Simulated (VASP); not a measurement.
# Sb (P6_3/mmc) in VASP: notebook, part 2 of 2

VASP 6.6.1.

## (3) Single point, PBE

This run uses another cell than the first one, of 26.12 Å³/atom.

The input, INCAR:

```
SYSTEM = Sb
PREC = Accurate
ENCUT = 500
EDIFF = 1E-6
ISMEAR = 0
SIGMA = 0.15
LREAL = .FALSE.
LASPH = .TRUE.
NELM = 120
ALGO = Normal
ISIF = 2
LWAVE = .FALSE.
LCHARG = .FALSE.
GGA = PE
NBANDS = 12
GGA_COMPAT = .FALSE.
```

The input, KPOINTS:

```
Automatic mesh
0
G
  10 10 6
  0 0 0
```

The input, POSCAR:

```
Sb
1.0
    3.3738208147      0.0000000000      0.0000000000
   -1.6869104074      2.9218149441      0.0000000000
    0.0000000000      0.0000000000      5.2988236820
Sb
2
Direct
    0.3333333333      0.6666666667      0.2500000000
    0.6666666667      0.3333333333      0.7500000000
```

Potentials or basis: VASP PAW PBE potentials, release 64 (Sb).

On the command line:

```bash
cat potpaw_PBE.64/Sb/POTCAR > POTCAR
mpirun -np 1 vasp_std > vasp.out
```

OUTCAR:

```text
SYSTEM = Sb
   PREC = Accurate
   ENCUT = 500
   EDIFF = 1E-6
   ISMEAR = 0
   LREAL = .FALSE.
   LASPH = .TRUE.
   NELM = 120
   ISIF = 2
   GGA = PE

 ion  position               nearest neighbor table
   1  0.333  0.667  0.250-   2 3.29   2 3.29   2 3.29   2 3.29   2 3.29   2 3.29
   2  0.667  0.333  0.750-   1 3.29   1 3.29   1 3.29   1 3.29   1 3.29   1 3.29

  LATTYP: Found a hexagonal cell.
 ALAT       =     3.3738208147
 C/A-ratio  =     1.5705705706

  Lattice vectors:

 A1 = (   3.3738208147,   0.0000000000,   0.0000000000)
 A2 = (  -1.6869104074,   2.9218149441,   0.0000000000)
 A3 = (   0.0000000000,   0.0000000000,   5.2988236820)

Analysis of symmetry for initial positions (statically):
=====================================================================
 Subroutine PRICEL returns:
 Original cell was already a primitive cell.

 Routine SETGRP: Setting up the symmetry group for a
 hexagonal supercell.

 Subroutine GETGRP returns: Found 24 space group operations
 (whereof 12 operations were pure point group operations)
 out of a pool of 24 trial point group operations.

The static configuration has the point symmetry D_3d.
 The point group associated with its full space group is D_6h.

Analysis of symmetry for dynamics (positions and initial velocities):
=====================================================================
 Subroutine PRICEL returns:
 Original cell was already a primitive cell.

 Routine SETGRP: Setting up the symmetry group for a
 hexagonal supercell.

 Subroutine GETGRP returns: Found 24 space group operations
 (whereof 12 operations were pure point group operations)
 out of a pool of 24 trial point group operations.

The dynamic configuration has the point symmetry D_3d.
 The point group associated with its full space group is D_6h.

 Subroutine INISYM returns: Found 24 space group operations
 (whereof 12 operations are pure point group operations),
 and found     1 'primitive' translations

----------------------------------------------------------------------------------------

                                     Primitive cell

  volume of cell :      52.2341

  direct lattice vectors                    reciprocal lattice vectors
     3.373820815  0.000000000  0.000000000     0.296399855  0.171126512  0.000000000
    -1.686910407  2.921814944  0.000000000     0.000000000  0.342253024  0.000000000
     0.000000000  0.000000000  5.298823682     0.000000000  0.000000000  0.188721131

  length of vectors
     3.373820815  3.373821170  5.298823682     0.342253060  0.342253024  0.188721131

  position of ions in fractional coordinates (direct lattice)
     0.333333333  0.666666667  0.250000000
     0.666666667  0.333333333  0.750000000

  ion indices of the primitive-cell ions
   primitive index   ion index
                 1           1
                 2           2

----------------------------------------------------------------------------------------

 KPOINTS: Automatic mesh

Automatic generation of k-mesh.
 Grid dimensions read from file:
 generate k-points for:   10   10    6

 Generating k-lattice:

[... 42 lines left out ...]
 [... further k-points ...]
   k-points           NKPTS =     56   k-points in BZ     NKDIM =     56   number of bands    NBANDS=     12
   number of dos      NEDOS =    301   number of ions     NIONS =      2
   total plane-waves  NPLWV =  31360
   dimension x,y,z NGX =    28 NGY =   28 NGZ =   40
   dimension x,y,z NGXF=    56 NGYF=   56 NGZF=   80
   ions per type =               2
   NGX,Y,Z   is equivalent  to a cutoff of  13.80, 13.80, 12.55 a.u.
   NGXF,Y,Z  is equivalent  to a cutoff of  27.59, 27.59, 25.10 a.u.
 SYSTEM =  Sb
   PREC   = accura    normal or accurate (medium, high low for compatibility)
   ISTART =      0    job   : 0-new  1-cont  2-samecut
   ICHARG =      2    charge: 1-file 2-atom 10-const
   ISPIN  =      1    spin polarized calculation?
   LNONCOLLINEAR =      F non collinear calculations
   LSORBIT =      F    spin-orbit coupling
   LASPH  =      T    aspherical Exc in radial PAW
   ENCUT  =  500.0 eV  36.75 Ry    6.06 a.u.   6.15  6.15  9.66*2*pi/ulx,y,z
   NELM   =    120;   NELMIN=  2; NELMDL= -5     # of ELM steps
   EDIFF  = 0.1E-05   stopping-criterion for ELM
   LREAL  =      F    real-space projection
   EDIFFG = 0.1E-04   stopping-criterion for IOM
   NSW    =      0    number of steps for IOM
   IBRION =     -1    ionic relax: 0-MD 1-quasi-New 2-CG
   NFREE  =      0    steps in history (QN), initial steepest desc. (CG)
   ISIF   =      2    stress and relaxation
   ISYM   =      2    0-nonsym 1-usesym 2-fastsym
   POTIM  = 0.5000    time-step for ionic-motion
   TEBEG  =    0.0;   TEEND  =   0.0 temperature during run
   PSTRESS=    0.0 pullay stress
   NELECT =      10.0000    total number of electrons
   NUPDOWN=      -1.0000    fix difference up-down
   EMIN   =  10.00;   EMAX   =-10.00  energy-range for DOS
   EFERMI =   0.00;   METHOD = LEGACY
   ISMEAR =     0;   SIGMA  =   0.15  broadening in eV -4-tet -1-fermi 0-gaus
   EFERMI_NEDOS =   21; number of points for ismear=-14 and -15
   IALGO  =     38    algorithm
   IMIX   =      4    mixing-type and parameters
     AMIX     =   0.40;   BMIX     =  1.00
     AMIX_MAG =   1.60;   BMIX_MAG =  1.00
  volume/ion in A,a.u.               =      26.12       176.25
  Fermi-wavevector in a.u.,A,eV,Ry     =   0.943532  1.783017 12.112630  0.890253
  Thomas-Fermi vector in A             =   2.071249
   LORBIT       =      0    0 simple, 1 ext, 2 COOP (PROOUT), +10 PAW based schemes
   GGA     = PE    functional components
   LHFCALC =     F    Hartree Fock is set to
   AEXX    =    0.0000 exact exchange contribution
   IVDW    =     0    specifies the selected vdW correction
   LEPSILON=     F    determine dielectric tensor
   LRPA    =     F    only Hartree local field effects (RPA)
 non-spin polarized calculation
 Gauss-broadening in eV      SIGMA  =   0.15
  energy-cutoff  :      500.00
  volume of cell :       52.23
 maximum number of plane-waves:      1345
 NGX is ok and might be reduce to    28

 number of electron      10.0000001 magnetization

 Free energy of the ion-electron system (eV)
  ---------------------------------------------------
  ext. energy  EPLUGINS =         0.00000000
  ---------------------------------------------------
  free energy    TOTEN  =        -7.70149914 eV

  energy without entropy =       -7.68619029  energy(sigma->0) =       -7.69384471

 E-fermi :   8.8474     XC(G=0): -10.3647

 val. band max:        8.8449316830   @ k =   0.4000  -0.0000   0.3333
 cond. band min:       8.9293468136   @ k =   0.4000   0.2000   0.1667
 fundamental gap:      0.0844151306
 Fermi energy:         8.8473873346

 k-point     1 :       0.0000    0.0000    0.0000
  band No.  band energies     occupation
      1      -4.2443      2.00000
      2       0.0750      2.00000
      3       2.9921      2.00000
      4      12.1987      0.00000
      5      12.1987      0.00000
      6      14.0332      0.00000
      7      14.0332      0.00000
      8      15.1348      0.00000
      9      16.2643      0.00000
     10      17.7118      0.00000
     11      18.8112      0.00000
     12      18.8112      0.00000
[... 331 lines left out ...]
 k-point    24 :       0.4000    0.1000    0.1667
  band No.  band energies     occupation
      1      -0.7388      2.00000
      2       1.0139      2.00000
      3       4.0095      2.00000
      4       5.7933      2.00000
      5       7.2783      2.00000
      6       8.3911      1.99998
      7       9.9942      0.00000
      8      11.2593      0.00000
      9      14.6521      0.00000
     10      15.5245      0.00000
     11      18.2056      0.00000
     12      19.2112      0.00000

 [... further k-points ...]

------------------------ aborting loop because EDIFF is reached ----------------------------------------

  FORCE on cell =-STRESS in cart. coord.  units (eV):
  Direction    XX          YY          ZZ          XY          YZ          ZX
  --------------------------------------------------------------------------------------
  -------------------------------------------------------------------------------------
  Total        0.8315615      0.8315617      1.5530862     -0.0000000      0.0000000     -0.0000000
  in kB       25.5064930     25.5065002     47.6378275     -0.0000000      0.0000000     -0.0000000
  external PRESSURE =      32.8836069 kB  Pullay stress =       0.0000000 kB

 VOLUME and BASIS-vectors are now :
 -----------------------------------------------------------------------------
  energy-cutoff  :      500.00
  volume of cell :       52.23
      direct lattice vectors                 reciprocal lattice vectors
     3.373820815  0.000000000  0.000000000     0.296399855  0.171126512  0.000000000
    -1.686910407  2.921814944  0.000000000     0.000000000  0.342253024  0.000000000
     0.000000000  0.000000000  5.298823682     0.000000000  0.000000000  0.188721131

 POSITION                                       TOTAL-FORCE (eV/Angst)
 -----------------------------------------------------------------------------------
     -0.00000      1.94788      1.32471         0.000000     -0.000000      0.000000
      1.68691      0.97394      3.97412         0.000000      0.000000      0.000000
 -----------------------------------------------------------------------------------
    total drift:                               -0.000000      0.000000     -0.000000

  FREE ENERGIE OF THE ION-ELECTRON SYSTEM (eV)
  ---------------------------------------------------
  free  energy   TOTEN  =        -7.7014991373 eV

  energy  without entropy=       -7.6861902879  energy(sigma->0) =       -7.69384471
```

stdout:

```text
POSCAR found type information on POSCAR Sb
 POSCAR found :  1 types and       2 ions
 scaLAPACK will be used
 LDA part: xc-table for (Slater+PW92), standard interpolation
 POSCAR, INCAR and KPOINTS ok, starting setup
 FFT: planning ... GRIDC
 FFT: planning ... GRID_SOFT
 FFT: planning ... GRID
 WAVECAR not read
 entering main loop
```

Run time: 20 s. Hardware: 1 thread of AMD EPYC 7R13 (Zen 3), shared host; peak memory 0.16 GiB.

Results:

```yaml
Free_energy: -7.7015 eV
Pressure: 3.3 GPa
Band_gap_on_the_k_mesh: zero (bands 5 and 6 overlap by 7.19 eV)
```

Caveat: the cell stands under pressure; spin-orbit coupling is left out, which moves the levels of the heavy elements.

## (4) Single point, PBE

This run uses another cell than the first one, of 26.62 Å³/atom.

The input, INCAR:

```
PREC = Accurate
ENCUT = 500
EDIFF = 1E-6
ISMEAR = 0
SIGMA = 0.15
LREAL = F
LASPH = T
NELM = 120
ALGO = Normal
ISIF = 2
LWAVE = F
LCHARG = F
GGA = PE
NBANDS = 12
GGA_COMPAT = F
```

The input, KPOINTS:

```
Automatic mesh
0
Gamma
  10 10 6
```

The input, POSCAR:

```
Sb
1.0
    3.3953106987      0.0000000000      0.0000000000
   -1.6976553493      2.9404257321      0.0000000000
    0.0000000000      0.0000000000      5.3325750613
Sb
2
Direct
    0.3333333333      0.6666666667      0.2500000000
    0.6666666667      0.3333333333      0.7500000000
```

On the command line:

```bash
cat potpaw_PBE.64/Sb/POTCAR > POTCAR
mpirun -np 1 vasp_std > vasp.out
```

Wall time 20 s (1 thread of AMD EPYC 7R13 (Zen 3), shared host); peak memory 0.16 GiB.

It converged, with:

```yaml
Free_energy: -7.7178 eV
Pressure: 1.9 GPa
Band_gap_on_the_k_mesh: zero (bands 5 and 6 overlap by 7.01 eV)
```

Stress tensor (GPa, compression positive):
```
1.20 0.00 0.00
0.00 1.20 0.00
0.00 0.00 3.39
```

Levels at points of the mesh, in eV from the Fermi level:
```csv
k point,band 3,band 4,band 5,band 6,band 7,band 8
"(0.00, 0.00, 0.00)",-5.73,3.27,3.27,5.06,5.06,6.12
"(0.50, 0.00, 0.00)",-4.08,-2.71,-2.26,-0.07,0.15,3.81
"(0.00, 0.00, 0.50)",-0.26,-0.26,4.16,4.16,4.16,4.16
"(0.50, 0.00, 0.50)",-5.31,-5.31,1.50,1.50,2.12,2.12
```

Caveat: spin-orbit coupling is left out, which moves the levels of the heavy elements.

## (5) Overview

| cell | gap on the mesh (eV) | pressure (GPa) |
| --- | --- | --- |
| a = 3.352, b = 3.352, c = 5.265 Å, angles 90.0, 90.0, 120.0°, 2 atoms | none | 4.8 |
| a = 3.374, b = 3.374, c = 5.299 Å, angles 90.0, 90.0, 120.0°, 2 atoms | none | 3.3 |
| a = 3.395, b = 3.395, c = 5.333 Å, angles 90.0, 90.0, 120.0°, 2 atoms | none | 1.9 |

Alike in all rows: task single point; level PBE; potentials or basis VASP PAW PBE potentials, release 64 (Sb); no spin polarisation; k mesh 10 × 10 × 6; cutoff (eV) 500; smearing gaussian 0.15 eV.

Caveats: spin-orbit coupling is left out, which moves the levels of the heavy elements; the cell stands under pressure (at least some runs).

Absolute energies hang on the potentials; compare differences alone.

The gap in the log of VASP goes by the Fermi energy; the results here count the filled bands.